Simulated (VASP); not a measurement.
# Si2Mo (P6_222) in VASP: a series of runs

Si2Mo is run at these levels: revPBE+D3(BJ), r2SCAN; tasks: single point, relaxation of cell and atoms.

Everything below comes from runs of VASP 6.6.1. Logs are shortened: lines on timing, memory, paths and dates and some standing lists are left out, and cuts for length are marked.

### Step 1. The cell of the first run

The structure is hexagonal, space group P6_222 (No. 180). Conventional cell: a = 4.523 Å, b = 4.523 Å, c = 6.504 Å, α = 90.00°, β = 90.00°, γ = 120.00°. Within 3.3 Å of Mo (site symmetry 222) lie 10 Si at 2.54 to 2.63 Å and 4 Mo at 3.13 Å. Within 3.3 Å of Si (site symmetry 2) lie 9 Si at 2.52 to 3.16 Å and 5 Mo at 2.54 to 2.63 Å.

### Step 2. Single point, revPBE+D3(BJ)

The input, INCAR:

```
PREC = Accurate
ENCUT = 520
EDIFF = 1E-6
ISMEAR = -1
SIGMA = 0.05
LREAL = F
LASPH = T
NELM = 60
ALGO = Normal
ISIF = 2
LWAVE = F
LCHARG = F
GGA = RE
IVDW = 12
NBANDS = 43
```

The input, KPOINTS:

```
regular mesh
0
Gamma
  7 7 4
```

The input, POSCAR:

```
Si2Mo
1.0
    4.5234061718      0.0000000000      0.0000000000
   -2.2617030859      3.9173846564      0.0000000000
    0.0000000000      0.0000000000      6.5035330798
Mo Si
3 6
Direct
    0.5000000000      0.5000000000      0.8333333333
    0.0000000000      0.5000000000      0.1666666667
    0.5000000000      0.0000000000      0.5000000000
    0.1638911055      0.3277822109      0.5000000000
    0.6722177891      0.8361088945      0.1666666667
    0.8361088945      0.1638911055      0.8333333333
    0.8361088945      0.6722177891      0.5000000000
    0.3277822109      0.1638911055      0.1666666667
    0.1638911055      0.8361088945      0.8333333333
```

Potentials or basis: VASP PAW PBE potentials, release 64 (Mo_sv, Si).

Command:

```
> cat potpaw_PBE.64/Mo_sv/POTCAR potpaw_PBE.64/Si/POTCAR > POTCAR
> mpirun -np 1 vasp_std > vasp.out
```

OUTCAR:

```text
PREC = Accurate
   ENCUT = 520
   EDIFF = 1E-6
   ISMEAR = -1
   LREAL = F
   LASPH = T
   NELM = 60
   ISIF = 2
   GGA = RE
   IVDW = 12
 IVDW          = 12

 ion  position               nearest neighbor table
   1  0.500  0.500  0.833-   4 2.54   7 2.54   5 2.54   8 2.54   6 2.60   9 2.60   9 2.60   6 2.60
                             6 2.63   9 2.63   3 3.13   3 3.13   2 3.13   2 3.13
   2  0.000  0.500  0.167-   4 2.54   7 2.54   6 2.54   9 2.54   8 2.60   5 2.60   8 2.60   5 2.60
                             5 2.63   8 2.63   3 3.13   3 3.13   1 3.13   1 3.13
   3  0.500  0.000  0.500-   6 2.54   9 2.54   8 2.54   5 2.54   4 2.60   7 2.60   4 2.60   7 2.60
                             4 2.63   7 2.63   1 3.13   1 3.13   2 3.13   2 3.13
   4  0.164  0.328  0.500-   8 2.52   6 2.52   1 2.54   2 2.54   7 2.57   3 2.60   3 2.60   3 2.63
                             7 2.63   7 2.63   5 3.11   9 3.11
   5  0.672  0.836  0.167-   7 2.52   6 2.52   3 2.54   1 2.54   8 2.57   2 2.60   2 2.60   2 2.63
                             8 2.63   8 2.63   4 3.11   9 3.11
   6  0.836  0.164  0.833-   4 2.52   5 2.52   3 2.54   2 2.54   9 2.57   1 2.60   1 2.60   1 2.63
                             9 2.63   9 2.63   7 3.11   8 3.11
   7  0.836  0.672  0.500-   5 2.52   9 2.52   1 2.54   2 2.54   4 2.57   3 2.60   3 2.60   3 2.63
                             4 2.63   4 2.63   8 3.11   6 3.11
   8  0.328  0.164  0.167-   4 2.52   9 2.52   3 2.54   1 2.54   5 2.57   2 2.60   2 2.60   2 2.63
                             5 2.63   5 2.63   7 3.11   6 3.11
   9  0.164  0.836  0.833-   7 2.52   8 2.52   3 2.54   2 2.54   6 2.57   1 2.60   1 2.60   1 2.63
                             6 2.63   6 2.63   4 3.11   5 3.11

  LATTYP: Found a hexagonal cell.
 ALAT       =     4.5234061718
 C/A-ratio  =     1.4377512947

  Lattice vectors:

 A1 = (   4.5234061718,   0.0000000000,   0.0000000000)
 A2 = (  -2.2617030859,   3.9173846564,   0.0000000000)
 A3 = (   0.0000000000,   0.0000000000,   6.5035330798)

Analysis of symmetry for initial positions (statically):
=====================================================================
 Subroutine PRICEL returns:
 Original cell was already a primitive cell.

 Routine SETGRP: Setting up the symmetry group for a
 hexagonal supercell.

 Subroutine GETGRP returns: Found 12 space group operations
 (whereof  4 operations were pure point group operations)
 out of a pool of 24 trial point group operations.

The static configuration has the point symmetry D_2 .
 The point group associated with its full space group is D_6 .

Analysis of symmetry for dynamics (positions and initial velocities):
=====================================================================
 Subroutine PRICEL returns:
 Original cell was already a primitive cell.

 Routine SETGRP: Setting up the symmetry group for a
 hexagonal supercell.

 Subroutine GETGRP returns: Found 12 space group operations
 (whereof  4 operations were pure point group operations)
 out of a pool of 24 trial point group operations.

The dynamic configuration has the point symmetry D_2 .
 The point group associated with its full space group is D_6 .

 Subroutine INISYM returns: Found 12 space group operations
 (whereof  4 operations are pure point group operations),
 and found     1 'primitive' translations

----------------------------------------------------------------------------------------

                                     Primitive cell

  volume of cell :     115.2421

  direct lattice vectors                    reciprocal lattice vectors
     4.523406172  0.000000000  0.000000000     0.221072343  0.127636177  0.000000000
    -2.261703086  3.917384656  0.000000000     0.000000000  0.255272353  0.000000000
     0.000000000  0.000000000  6.503533080     0.000000000  0.000000000  0.153762576

  length of vectors
     4.523406172  4.523406172  6.503533080     0.255272353  0.255272353  0.153762576

  position of ions in fractional coordinates (direct lattice)
     0.500000000  0.500000000  0.833333333
     0.000000000  0.500000000  0.166666667
     0.500000000  0.000000000  0.500000000
     0.163891105  0.327782211  0.500000000
     0.672217789  0.836108895  0.166666667
     0.836108895  0.163891105  0.833333333
     0.836108895  0.672217789  0.500000000
     0.327782211  0.163891105  0.166666667
     0.163891105  0.836108895  0.833333333

  ion indices of the primitive-cell ions
   primitive index   ion index
                 1           1
                 2           2
                 3           3
                 4           4
                 5           5
                 6           6
                 7           7
                 8           8
                 9           9

----------------------------------------------------------------------------------------

 KPOINTS: regular mesh

Automatic generation of k-mesh.
 Grid dimensions read from file:
 generate k-points for:    7    7    4

 Generating k-lattice:

  Cartesian coordinates                     Fractional coordinates (reciprocal lattice)
     0.031581763  0.018233740  0.000000000     0.142857143 -0.000000000  0.000000000
     0.000000000  0.036467479  0.000000000     0.000000000  0.142857143  0.000000000
     0.000000000  0.000000000  0.038440644     0.000000000  0.000000000  0.250000000

  Length of vectors
     0.036467479  0.036467479  0.038440644

  Shift w.r.t. Gamma in fractional coordinates (k-lattice)
     0.000000000  0.000000000  0.000000000

 Subroutine IBZKPT returns following result:
 ===========================================

 Found     24 irreducible k-points:

 Following reciprocal coordinates:
            Coordinates               Weight
  0.000000  0.000000  0.000000      1.000000
  0.142857  0.000000  0.000000      6.000000
  0.285714 -0.000000  0.000000      6.000000
  0.428571 -0.000000  0.000000      6.000000
  0.142857  0.142857  0.000000      6.000000
  0.285714  0.142857  0.000000     12.000000
[... 16 lines left out ...]
  0.428571  0.142857  0.500000      6.000000
  0.285714  0.285714  0.500000      6.000000
   k-points           NKPTS =     24   k-points in BZ     NKDIM =     24   number of bands    NBANDS=     43
   number of dos      NEDOS =    301   number of ions     NIONS =      9
   total plane-waves  NPLWV =  62208
   dimension x,y,z NGX =    36 NGY =   36 NGZ =   48
   dimension x,y,z NGXF=    72 NGYF=   72 NGZF=   96
   ions per type =               3   6
   NGX,Y,Z   is equivalent  to a cutoff of  13.23, 13.23, 12.27 a.u.
   NGXF,Y,Z  is equivalent  to a cutoff of  26.46, 26.46, 24.54 a.u.
 SYSTEM =  unknown system
   PREC   = accura    normal or accurate (medium, high low for compatibility)
   ISTART =      0    job   : 0-new  1-cont  2-samecut
   ICHARG =      2    charge: 1-file 2-atom 10-const
   ISPIN  =      1    spin polarized calculation?
   LNONCOLLINEAR =      F non collinear calculations
   LSORBIT =      F    spin-orbit coupling
   LASPH  =      T    aspherical Exc in radial PAW
   ENCUT  =  520.0 eV  38.22 Ry    6.18 a.u.   8.41  8.41 12.09*2*pi/ulx,y,z
   NELM   =     60;   NELMIN=  2; NELMDL= -5     # of ELM steps
   EDIFF  = 0.1E-05   stopping-criterion for ELM
   LREAL  =      F    real-space projection
   EDIFFG = 0.1E-04   stopping-criterion for IOM
   NSW    =      0    number of steps for IOM
   IBRION =     -1    ionic relax: 0-MD 1-quasi-New 2-CG
   NFREE  =      0    steps in history (QN), initial steepest desc. (CG)
   ISIF   =      2    stress and relaxation
   ISYM   =      2    0-nonsym 1-usesym 2-fastsym
   POTIM  = 0.5000    time-step for ionic-motion
   TEBEG  =    0.0;   TEEND  =   0.0 temperature during run
   PSTRESS=    0.0 pullay stress
   NELECT =      66.0000    total number of electrons
   NUPDOWN=      -1.0000    fix difference up-down
   EMIN   =  10.00;   EMAX   =-10.00  energy-range for DOS
   EFERMI =   0.00;   METHOD = LEGACY
   ISMEAR =    -1;   SIGMA  =   0.05  broadening in eV -4-tet -1-fermi 0-gaus
   EFERMI_NEDOS =   21; number of points for ismear=-14 and -15
   IALGO  =     38    algorithm
   IMIX   =      4    mixing-type and parameters
     AMIX     =   0.40;   BMIX     =  1.00
     AMIX_MAG =   1.60;   BMIX_MAG =  1.00
  volume/ion in A,a.u.               =      12.80        86.41
  Fermi-wavevector in a.u.,A,eV,Ry     =   1.359520  2.569121 25.147593  1.848296
  Thomas-Fermi vector in A             =   2.486261
   LORBIT       =      0    0 simple, 1 ext, 2 COOP (PROOUT), +10 PAW based schemes
   GGA     = RE    functional components
   LHFCALC =     F    Hartree Fock is set to
   AEXX    =    0.0000 exact exchange contribution
   IVDW    =    12    specifies the selected vdW correction
   LEPSILON=     F    determine dielectric tensor
   LRPA    =     F    only Hartree local field effects (RPA)
 non-spin polarized calculation
  energy-cutoff  :      520.00
  volume of cell :      115.24
 maximum number of plane-waves:      3132
 NGX is ok and might be reduce to    36

 number of electron      65.9999995 magnetization

 Free energy of the ion-electron system (eV)
  ---------------------------------------------------
  ext. energy  EPLUGINS =         0.00000000
  ---------------------------------------------------
  free energy    TOTEN  =       -66.42738116 eV

  energy without entropy =      -66.42576048  energy(sigma->0) =      -66.42657082

 E-fermi :  13.6111     XC(G=0): -12.6243

 val. band max:       13.4754070399   @ k =   0.4286  -0.0000   0.5000
 cond. band min:      13.7439019247   @ k =   0.4286  -0.0000   0.0000
 fundamental gap:      0.2684948849
 Fermi energy:        13.6111319336

 k-point     1 :       0.0000    0.0000    0.0000
  band No.  band energies     occupation
      1     -47.5328      2.00000
      2     -47.4964      2.00000
      3     -47.4964      2.00000
      4     -21.8152      2.00000
      5     -21.8104      2.00000
      6     -21.8104      2.00000
[... 35 lines left out ...]
     42      16.7640      0.00000
     43      17.1811      0.00000
[... 1017 lines left out ...]
      3     -47.4990      2.00000
      4     -21.8679      2.00000
      5     -21.8509      2.00000
      6     -21.8452      2.00000
[... 35 lines left out ...]
     42      16.9935      0.00000
     43      17.0959      0.00000

------------------------ aborting loop because EDIFF is reached ----------------------------------------

 Edisp (eV)  -10.44457

 E8    (eV) :    -7.3059

  FORCE on cell =-STRESS in cart. coord.  units (eV):
  Direction    XX          YY          ZZ          XY          YZ          ZX
  --------------------------------------------------------------------------------------
  -------------------------------------------------------------------------------------
  Total      -0.09445    -0.09445    -0.10781    -0.00000     0.00000    -0.00000
  in kB      -1.31308    -1.31308    -1.49890    -0.00000     0.00000    -0.00000
  external pressure =       -1.38 kB  Pullay stress =        0.00 kB

 VOLUME and BASIS-vectors are now :
 -----------------------------------------------------------------------------
  energy-cutoff  :      520.00
  volume of cell :      115.24
      direct lattice vectors                 reciprocal lattice vectors
     4.523406172  0.000000000  0.000000000     0.221072343  0.127636177  0.000000000
    -2.261703086  3.917384656  0.000000000     0.000000000  0.255272353  0.000000000
     0.000000000  0.000000000  6.503533080     0.000000000  0.000000000  0.153762576

 POSITION                                       TOTAL-FORCE (eV/Angst)
 -----------------------------------------------------------------------------------
      1.13085      1.95869      5.41961        -0.000000     -0.000000     -0.000000
     -1.13085      1.95869      1.08392        -0.000000      0.000000     -0.000000
      2.26170      0.00000      3.25177         0.000000      0.000000      0.000000
      0.00000      1.28405      3.25177        -0.000000     -0.010973      0.000000
      1.14968      3.27536      1.08392         0.009503      0.005487      0.000000
      3.41139      0.64202      5.41961         0.009503     -0.005487      0.000000
      2.26170      2.63334      3.25177         0.000000      0.010973      0.000000
      1.11202      0.64202      1.08392        -0.009503     -0.005487      0.000000
     -1.14968      3.27536      5.41961        -0.009503      0.005487      0.000000
 -----------------------------------------------------------------------------------
    total drift:                               -0.000000      0.000000      0.000001

  FREE ENERGIE OF THE ION-ELECTRON SYSTEM (eV)
  ---------------------------------------------------
  free  energy   TOTEN  =       -76.8719485447 eV

  energy  without entropy=      -76.8703278700  energy(sigma->0) =      -76.87113821
```

Run time: 1.9 min. Hardware: 1 thread of Oxide Virtual Turin-like, shared host; peak memory 0.25 GiB.

What came out:

```
Free energy                : -76.8719 eV
Pressure                   : -0.1 GPa
Largest force              : 0.011 eV/Å
Band gap on the k mesh     : 0.27 eV (least direct gap 0.69 eV)
Dispersion energy per atom : -1.161 eV
```

Forces on the atoms (eV/Å):
```
Mo   0.000  0.000  0.000
Mo   0.000  0.000  0.000
Mo   0.000  0.000  0.000
Si   0.000 -0.011  0.000
Si   0.010  0.005  0.000
Si   0.010 -0.005  0.000
Si   0.000  0.011  0.000
Si  -0.010 -0.005  0.000
Si  -0.010  0.005  0.000
```

Caveat: the dispersion term is far too large for a dense solid, which distorts pressure and volume; the PAW data sets were made with another functional, which shifts forces and pressure a little. A k mesh can miss the band edges.

[end of part 1 of 2]
